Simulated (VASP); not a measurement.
# Sc12Pd in VASP: notebook

Runs on Sc12Pd. Level: LDA. Tasks: single point.

Everything below comes from runs of VASP 6.6.1. Logs are shortened: lines on timing, memory, paths and dates and some standing lists are left out, and cuts for length are marked.

**1. The cell of the first run**

The cell holds a slab with vacuum, 13 atoms: a = 6.620 Å, b = 6.620 Å, c = 18.276 Å, α = 90.00°, β = 90.00°, γ = 60.00°.

**2. Single point, LDA**

Input file INCAR:

```
SYSTEM = Sc12Pd
PREC = Accurate
ENCUT = 520
EDIFF = 1E-6
ISMEAR = -1
SIGMA = 0.15
LREAL = .FALSE.
LASPH = .TRUE.
NELM = 60
ALGO = Normal
ISIF = 2
LWAVE = .FALSE.
LCHARG = .FALSE.
NBANDS = 83
```

Input file KPOINTS:

```
regular mesh
0
G
  3 3 1
  0 0 0
```

Input file POSCAR:

```
Sc12Pd
1.0
    6.6200000000      0.0000000000      0.0000000000
    3.3100000000      5.7330880000      0.0000000000
    0.0000000000      0.0000000000     18.2761400000
Sc Pd
12 1
Direct
    0.0000000000      0.0000000000      0.0547160943
    0.5000000000      0.0000000000      0.0547160943
    0.0000000000      0.5000000000      0.0547160943
    0.5000000000      0.5000000000      0.0547160943
   -0.1612179128      0.3305143755      0.1864256347
    0.3360079346      0.3366252184      0.1814368351
   -0.1633014074      0.8397807604      0.1866858100
    0.3322339569      0.8394997600      0.1869957223
    0.0066103534      0.0023237041      0.3241184955
    0.4995133933      0.0166732135      0.3189805944
    0.0114924710      0.5019141517      0.3164662232
    0.5031906123      0.5030592588      0.3160830460
    0.3319077039      0.3552607251      0.4113121808
```

Potentials or basis: VASP PAW LDA potentials, release 64 (Sc_sv, Pd).

Launch:

```console
cat potpaw_LDA.64/Sc_sv/POTCAR potpaw_LDA.64/Pd/POTCAR > POTCAR
mpirun -np 1 vasp_std > vasp.out
```

OUTCAR:

```text
SYSTEM = Sc12Pd
   PREC = Accurate
   ENCUT = 520
   EDIFF = 1E-6
   ISMEAR = -1
   LREAL = .FALSE.
   LASPH = .TRUE.
   NELM = 60
   ISIF = 2

 ion  position               nearest neighbor table
   1  0.000  0.000  0.055-   7 3.04   5 3.06   8 3.08   3 3.31   3 3.31   4 3.31   4 3.31   2 3.31
                             2 3.31
   2  0.500  0.000  0.055-   6 3.01   8 3.06   7 3.09   4 3.31   3 3.31   4 3.31   3 3.31   1 3.31
                             1 3.31
   3  0.000  0.500  0.055-   6 3.01   5 3.06   7 3.10   1 3.31   1 3.31   2 3.31   2 3.31   4 3.31
                             4 3.31
   4  0.500  0.500  0.055-   6 2.98   5 3.09   8 3.10   2 3.31   1 3.31   2 3.31   1 3.31   3 3.31
                             3 3.31
   5  0.839  0.331  0.186-  12 3.05   1 3.06   3 3.06  11 3.09   4 3.09   9 3.14   7 3.26   8 3.26
                             6 3.31   6 3.31   8 3.36   7 3.36
   6  0.336  0.337  0.181-   4 2.98   3 3.01   2 3.01  11 3.09  10 3.11  12 3.12   7 3.30   8 3.31
                             5 3.31   5 3.31   8 3.32   7 3.32
   7  0.837  0.840  0.187-   1 3.04  11 3.06   2 3.09  10 3.10   3 3.10   9 3.15   5 3.26   8 3.28
                             6 3.30   6 3.32   8 3.34   5 3.36
   8  0.332  0.839  0.187-  12 3.05   2 3.06   1 3.08   4 3.10  10 3.12   9 3.12   5 3.26   7 3.28
                             6 3.31   6 3.32   7 3.34   5 3.36
   9  0.007  0.002  0.324-   8 3.12   5 3.14   7 3.15  12 3.30  11 3.30  10 3.31  10 3.31  11 3.33
                            12 3.33
  10  0.500  0.017  0.319-  13 2.57   7 3.10   6 3.11   8 3.12  11 3.22  12 3.23   9 3.31   9 3.31
                            12 3.39  11 3.40
  11  0.011  0.502  0.316-  13 2.53   7 3.06   5 3.09   6 3.09  10 3.22  12 3.26   9 3.30   9 3.33
                            12 3.36  10 3.40
  12  0.503  0.503  0.316-  13 2.53   8 3.05   5 3.05   6 3.12  10 3.23  11 3.26   9 3.30   9 3.33
                            11 3.36  10 3.39
  13  0.332  0.355  0.411-  12 2.53  11 2.53  10 2.57

  LATTYP: Found a hexagonal cell.
 ALAT       =     6.6199998501
 C/A-ratio  =     2.7607462861

  Lattice vectors:

 A1 = (  -3.3100000000,  -5.7330880000,   0.0000000000)
 A2 = (   6.6200000000,   0.0000000000,   0.0000000000)
 A3 = (   0.0000000000,   0.0000000000,  18.2761400000)

Analysis of symmetry for initial positions (statically):
=====================================================================
 Subroutine PRICEL returns:
 Original cell was already a primitive cell.

 Routine SETGRP: Setting up the symmetry group for a
 hexagonal supercell.

 Subroutine GETGRP returns: Found  1 space group operations
 (whereof  1 operations were pure point group operations)
 out of a pool of 24 trial point group operations.

The static configuration has the point symmetry C_1 .

Analysis of symmetry for dynamics (positions and initial velocities):
=====================================================================
 Subroutine PRICEL returns:
 Original cell was already a primitive cell.

 Routine SETGRP: Setting up the symmetry group for a
 hexagonal supercell.

 Subroutine GETGRP returns: Found  1 space group operations
 (whereof  1 operations were pure point group operations)
 out of a pool of 24 trial point group operations.

The dynamic configuration has the point symmetry C_1 .

 Subroutine INISYM returns: Found  1 space group operations
 (whereof  1 operations are pure point group operations),
 and found     1 'primitive' translations

----------------------------------------------------------------------------------------

                                     Primitive cell

  volume of cell :     693.6351

  direct lattice vectors                    reciprocal lattice vectors
     6.620000000  0.000000000  0.000000000     0.151057402 -0.087213034  0.000000000
     3.310000000  5.733088000  0.000000000     0.000000000  0.174426068  0.000000000
     0.000000000  0.000000000 18.276140000     0.000000000  0.000000000  0.054716149

  length of vectors
     6.620000000  6.619999850 18.276140000     0.174426065  0.174426068  0.054716149

  position of ions in fractional coordinates (direct lattice)
     0.000000000  0.000000000  0.054716094
     0.500000000  0.000000000  0.054716094
     0.000000000  0.500000000  0.054716094
     0.500000000  0.500000000  0.054716094
     0.838782087  0.330514376  0.186425635
     0.336007935  0.336625218  0.181436835
     0.836698593  0.839780760  0.186685810
     0.332233957  0.839499760  0.186995722
     0.006610353  0.002323704  0.324118496
     0.499513393  0.016673213  0.318980594
     0.011492471  0.501914152  0.316466223
     0.503190612  0.503059259  0.316083046
     0.331907704  0.355260725  0.411312181

  ion indices of the primitive-cell ions
   primitive index   ion index
                 1           1
                 2           2
                 3           3
                 4           4
                 5           5
                 6           6
                 7           7
                 8           8
                 9           9
                10          10
                11          11
                12          12
                13          13

----------------------------------------------------------------------------------------

 KPOINTS: regular mesh

Automatic generation of k-mesh.
 Grid dimensions read from file:
 generate k-points for:    3    3    1

 Generating k-lattice:

  Cartesian coordinates                     Fractional coordinates (reciprocal lattice)
     0.050352467 -0.029071011  0.000000000     0.333333333  0.000000000  0.000000000
     0.000000000  0.058142023  0.000000000     0.000000000  0.333333333  0.000000000
     0.000000000  0.000000000  0.054716149     0.000000000  0.000000000  1.000000000

  Length of vectors
     0.058142022  0.058142023  0.054716149

  Shift w.r.t. Gamma in fractional coordinates (k-lattice)
     0.000000000  0.000000000  0.000000000

 Subroutine IBZKPT returns following result:
 ===========================================

 Found      5 irreducible k-points:

 Following reciprocal coordinates:
            Coordinates               Weight
  0.000000  0.000000  0.000000      1.000000
  0.333333 -0.000000  0.000000      2.000000
  0.333333  0.333333  0.000000      2.000000
  0.000000  0.333333  0.000000      2.000000
 -0.333333  0.333333  0.000000      2.000000
   k-points           NKPTS =      5   k-points in BZ     NKDIM =      5   number of bands    NBANDS=     83
   number of dos      NEDOS =    301   number of ions     NIONS =     13
   total plane-waves  NPLWV = 350000
   dimension x,y,z NGX =    50 NGY =   50 NGZ =  140
   dimension x,y,z NGXF=   100 NGYF=  100 NGZF=  280
   ions per type =              12   1
   NGX,Y,Z   is equivalent  to a cutoff of  12.56, 12.56, 12.73 a.u.
   NGXF,Y,Z  is equivalent  to a cutoff of  25.11, 25.11, 25.47 a.u.
 SYSTEM =  Sc12Pd
   PREC   = accura    normal or accurate (medium, high low for compatibility)
   ISTART =      0    job   : 0-new  1-cont  2-samecut
   ICHARG =      2    charge: 1-file 2-atom 10-const
   ISPIN  =      1    spin polarized calculation?
   LNONCOLLINEAR =      F non collinear calculations
   LSORBIT =      F    spin-orbit coupling
   LASPH  =      T    aspherical Exc in radial PAW
   ENCUT  =  520.0 eV  38.22 Ry    6.18 a.u.  12.31 12.31 33.98*2*pi/ulx,y,z
   NELM   =     60;   NELMIN=  2; NELMDL= -5     # of ELM steps
   EDIFF  = 0.1E-05   stopping-criterion for ELM
   LREAL  =      F    real-space projection
   EDIFFG = 0.1E-04   stopping-criterion for IOM
   NSW    =      0    number of steps for IOM
   IBRION =     -1    ionic relax: 0-MD 1-quasi-New 2-CG
   NFREE  =      0    steps in history (QN), initial steepest desc. (CG)
   ISIF   =      2    stress and relaxation
   ISYM   =      2    0-nonsym 1-usesym 2-fastsym
   POTIM  = 0.5000    time-step for ionic-motion
   TEBEG  =    0.0;   TEEND  =   0.0 temperature during run
   PSTRESS=    0.0 pullay stress
   NELECT =     142.0000    total number of electrons
   NUPDOWN=      -1.0000    fix difference up-down
   EMIN   =  10.00;   EMAX   =-10.00  energy-range for DOS
   EFERMI =   0.00;   METHOD = LEGACY
   ISMEAR =    -1;   SIGMA  =   0.15  broadening in eV -4-tet -1-fermi 0-gaus
   EFERMI_NEDOS =   21; number of points for ismear=-14 and -15
   IALGO  =     38    algorithm
   IMIX   =      4    mixing-type and parameters
     AMIX     =   0.40;   BMIX     =  1.00
     AMIX_MAG =   1.60;   BMIX_MAG =  1.00
  volume/ion in A,a.u.               =      53.36       360.07
  Fermi-wavevector in a.u.,A,eV,Ry     =   0.964852  1.823305 12.666193  0.930939
  Thomas-Fermi vector in A             =   2.094518
   LORBIT       =      0    0 simple, 1 ext, 2 COOP (PROOUT), +10 PAW based schemes
   GGA     = CA    functional components
   LHFCALC =     F    Hartree Fock is set to
   AEXX    =    0.0000 exact exchange contribution
   IVDW    =     0    specifies the selected vdW correction
   LEPSILON=     F    determine dielectric tensor
   LRPA    =     F    only Hartree local field effects (RPA)
 non-spin polarized calculation
  energy-cutoff  :      520.00
  volume of cell :      693.64
 maximum number of plane-waves:     18727
 NGX is ok and might be reduce to    50

 number of electron     141.9999999 magnetization

 Free energy of the ion-electron system (eV)
  ---------------------------------------------------
  ext. energy  EPLUGINS =         0.00000000
  ---------------------------------------------------
  free energy    TOTEN  =       -82.06347498 eV

  energy without entropy =      -80.28620304  energy(sigma->0) =      -81.17483901

 E-fermi :  -0.3674     XC(G=0):  -5.5750

 val. band max:       -0.4004481487   @ k =  -0.3333   0.3333   0.0000
 cond. band min:      -0.3533873243   @ k =   0.3333   0.3333   0.0000
 fundamental gap:      0.0470608243
 Fermi energy:        -0.3674368380

 k-point     1 :       0.0000    0.0000    0.0000
  band No.  band energies     occupation
      1     -49.6034      2.00000
      2     -49.4238      2.00000
      3     -49.3893      2.00000
      4     -49.3863      2.00000
      5     -49.3821      2.00000
      6     -49.3071      2.00000
[... 75 lines left out ...]
     82       0.8793      0.00049
     83       0.9777      0.00025

 k-point     2 :       0.3333   -0.0000    0.0000
  band No.  band energies     occupation
      1     -49.6030      2.00000
      2     -49.4146      2.00000
      3     -49.3965      2.00000
      4     -49.3865      2.00000
      5     -49.3840      2.00000
      6     -49.3061      2.00000
[... 75 lines left out ...]
     82       0.5531      0.00431
     83       0.6176      0.00281

 k-point     3 :       0.3333    0.3333    0.0000
  band No.  band energies     occupation
      1     -49.6030      2.00000
      2     -49.4145      2.00000
      3     -49.3964      2.00000
      4     -49.3867      2.00000
      5     -49.3839      2.00000
      6     -49.3063      2.00000
[... 75 lines left out ...]
     82       0.5547      0.00427
     83       0.6141      0.00288

 k-point     4 :       0.0000    0.3333    0.0000
  band No.  band energies     occupation
      1     -49.6030      2.00000
      2     -49.4147      2.00000
      3     -49.3950      2.00000
      4     -49.3893      2.00000
      5     -49.3825      2.00000
      6     -49.3050      2.00000
[... 75 lines left out ...]
     82       0.5354      0.00485
     83       0.6243      0.00269

 k-point     5 :      -0.3333    0.3333    0.0000
  band No.  band energies     occupation
      1     -49.6028      2.00000
      2     -49.4035      2.00000
      3     -49.4009      2.00000
      4     -49.3966      2.00000
      5     -49.3807      2.00000
      6     -49.3051      2.00000
[... 75 lines left out ...]
     82       0.3833      0.01332
     83       0.4149      0.01080

------------------------ aborting loop because EDIFF is reached ----------------------------------------

  FORCE on cell =-STRESS in cart. coord.  units (eV):
  Direction    XX          YY          ZZ          XY          YZ          ZX
  --------------------------------------------------------------------------------------
  -------------------------------------------------------------------------------------
  Total       -6.9325772     -7.4274348      0.1581825      0.0221364     -0.4318069     -0.4963528
  in kB      -16.0130560    -17.1560917      0.3653743      0.0511312     -0.9973994     -1.1464891
  external PRESSURE =     -10.9345911 kB  Pullay stress =       0.0000000 kB

 VOLUME and BASIS-vectors are now :
 -----------------------------------------------------------------------------
  energy-cutoff  :      520.00
  volume of cell :      693.64
      direct lattice vectors                 reciprocal lattice vectors
     6.620000000  0.000000000  0.000000000     0.151057402 -0.087213034  0.000000000
     3.310000000  5.733088000  0.000000000     0.000000000  0.174426068  0.000000000
     0.000000000  0.000000000 18.276140000     0.000000000  0.000000000  0.054716149

 POSITION                                       TOTAL-FORCE (eV/Angst)
 -----------------------------------------------------------------------------------
      0.00000      0.00000      1.00000         0.030547      0.012298      0.019414
      3.31000      0.00000      1.00000         0.025674     -0.000572     -0.026712
      1.65500      2.86654      1.00000         0.000131      0.031071     -0.012799
      4.96500      2.86654      1.00000         0.059407      0.034949     -0.015670
      6.64674      1.89487      3.40714         0.010802     -0.001577     -0.015302
      3.33860      1.92990      3.31596        -0.013250     -0.010164      0.001532
      8.31862      4.81454      3.41190        -0.007509     -0.013103      0.020468
      4.97813      4.81293      3.41756        -0.015097      0.012403     -0.023605
      0.05145      0.01332      5.92364        -0.021486     -0.003474      0.023641
      3.36197      0.09559      5.82973        -0.008783     -0.029076     -0.016632
      1.73742      2.87752      5.78378        -0.043940      0.022506     -0.015311
      4.99625      2.88408      5.77678        -0.016676     -0.004541      0.022330
      3.37314      2.03674      7.51720         0.000182     -0.050720      0.038646
 -----------------------------------------------------------------------------------
    total drift:                                0.000017      0.000218     -0.000439

  FREE ENERGIE OF THE ION-ELECTRON SYSTEM (eV)
  ---------------------------------------------------
  free  energy   TOTEN  =       -82.0634749802 eV

  energy  without entropy=      -80.2862030371  energy(sigma->0) =      -81.17483901
```

Wall time 32 min (1 thread of Oxide Virtual Turin-like, shared host); peak memory 0.62 GiB.

What came out:

- Free energy: -82.0635 eV
- Largest force: 0.071 eV/Å
- Band gap on the k mesh: zero (bands 71 and 72 overlap by 0.17 eV)

Forces on the atoms (eV/Å):
```
Sc   0.031  0.012  0.019
Sc   0.026 -0.001 -0.027
Sc   0.000  0.031 -0.013
Sc   0.059  0.035 -0.016
Sc   0.011 -0.002 -0.015
Sc  -0.013 -0.010  0.002
Sc  -0.008 -0.013  0.020
Sc  -0.015  0.012 -0.024
Sc  -0.021 -0.003  0.024
Sc  -0.009 -0.029 -0.017
Sc  -0.044  0.023 -0.015
Sc  -0.017 -0.005  0.022
Pd   0.000 -0.051  0.039
```

Caveat: the k points lie up to 0.37 Å⁻¹ apart; there is no dipole correction, which matters where the two faces differ.

**3. Single point, LDA**

Input file INCAR:

```
PREC = Accurate ; ENCUT = 520
EDIFF = 1E-6 ; ISMEAR = -1
SIGMA = 0.15 ; LREAL = F
LASPH = T ; NELM = 80
ALGO = Normal ; ISIF = 2
LWAVE = F ; LCHARG = F
GGA = CA ; NBANDS = 83
```

Input file KPOINTS:

```
Automatic mesh
0
Gamma
  3 3 1
```

Input file POSCAR:

```
Sc12Pd
1.0
    6.6200000000      0.0000000000      0.0000000000
    3.3100000000      5.7330880000      0.0000000000
    0.0000000000      0.0000000000     18.2761400000
Sc Pd
12 1
Direct
    0.0000000000      0.0000000000      0.0547160943
    0.5000000000      0.0000000000      0.0547160943
    0.0000000000      0.5000000000      0.0547160943
    0.5000000000      0.5000000000      0.0547160943
   -0.1597756407      0.3360440307      0.1875509271
    0.3349939404      0.3366988262      0.1814047168
   -0.1594641175      0.8313270266      0.1875789417
    0.3198142557      0.8440062319      0.1844671249
   -0.0425675449      0.0284834281      0.3288315804
    0.4939878592      0.0066847046      0.3124063396
    0.0295450693      0.4922216439      0.3261028861
    0.4942303351      0.5149139521      0.3119820706
    0.4832341145      0.2662094145      0.4096101256
```

Potentials or basis: VASP PAW LDA potentials, release 64 (Sc_sv, Pd).

Launch:

```console
cat potpaw_LDA.64/Sc_sv/POTCAR potpaw_LDA.64/Pd/POTCAR > POTCAR
mpirun -np 1 vasp_std > vasp.out
```

It took 25 min on 1 thread of Oxide Virtual Turin-like, shared host; peak memory 0.61 GiB.

Results (log left out):

* Free energy: -81.9976 eV
* Largest force: 0.097 eV/Å
* Band gap on the k mesh: zero (bands 71 and 72 overlap by 0.09 eV)

Forces in eV/Å, atoms in the order of the input:
```
Sc  -0.016  0.037 -0.013
Sc   0.003 -0.036  0.017
Sc   0.016  0.017 -0.055
Sc   0.064  0.067  0.009
Sc   0.002 -0.011 -0.006
Sc  -0.010 -0.011  0.003
Sc  -0.015 -0.007  0.012
Sc  -0.009  0.011 -0.003
Sc  -0.006 -0.011  0.016
Sc  -0.036 -0.070 -0.057
Sc  -0.005 -0.004  0.008
Sc   0.003 -0.002 -0.007
Pd   0.009  0.018  0.076
```

Levels at points of the mesh, in eV from the Fermi level:
```csv
k point,band 69,band 70,band 71,band 72,band 73,band 74
"(0.00, 0.00, 0.00)",-0.29,-0.28,-0.25,-0.11,0.13,0.53
```

Caveat: the k points lie up to 0.37 Å⁻¹ apart; there is no dipole correction, which matters where the two faces differ.

The gap in the log of VASP goes by the Fermi energy; the results here count the filled bands.